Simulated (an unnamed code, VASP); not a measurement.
**Two plane-wave programs on BaO**

```
CELL_PARAMETERS angstrom
0.00000 2.76821 2.76821
2.76821 0.00000 2.76821
2.76821 2.76821 0.00000
ATOMIC_POSITIONS crystal
Ba 0.00000 0.00000 0.00000
O 0.50000 0.50000 0.50000
```

Alike in both runs: task single point; functional r2SCAN; k mesh 8 × 8 × 8; occupations fermi-dirac, width 0.05 eV; no spin polarisation.

```csv
,VASP,unnamed code
version,VASP 6.6.1,unnamed code
potentials or method,"VASP PAW PBE potentials, release 64 (Ba_sv, O)",unnamed-code PAW
plane-wave cutoff (eV),660,500
valence electrons in the cell,16,16
```

The unnamed code gave:

* gap on the k mesh at the Fermi level (eV): 2.36
* least direct gap on the mesh (eV): 2.36
* pressure (GPa): 0.3

**Question.** What did VASP give for the same quantities?

**Answer.** gap on the k mesh at the Fermi level (eV): 2.30; least direct gap on the mesh (eV): 2.30; pressure (GPa): 1.9.

VASP's potentials were made for PBE, not for r2SCAN.

Spin-orbit coupling is off throughout.

How long it took:

- unnamed code: 1.6 s of wall time on 2 threads of an AMD EPYC 7R43 (Zen 3), started by `dft run input.yaml --threads 2 --pin off --max-ram 5632MiB --backend cpu --events-out ev --progress --plain --runs-dir out`.

Each time is that of a single run on a shared host, so it is rough. A run may also have computed things that aren't shown. The unnamed code was a development build. These times show the scale of the cost.
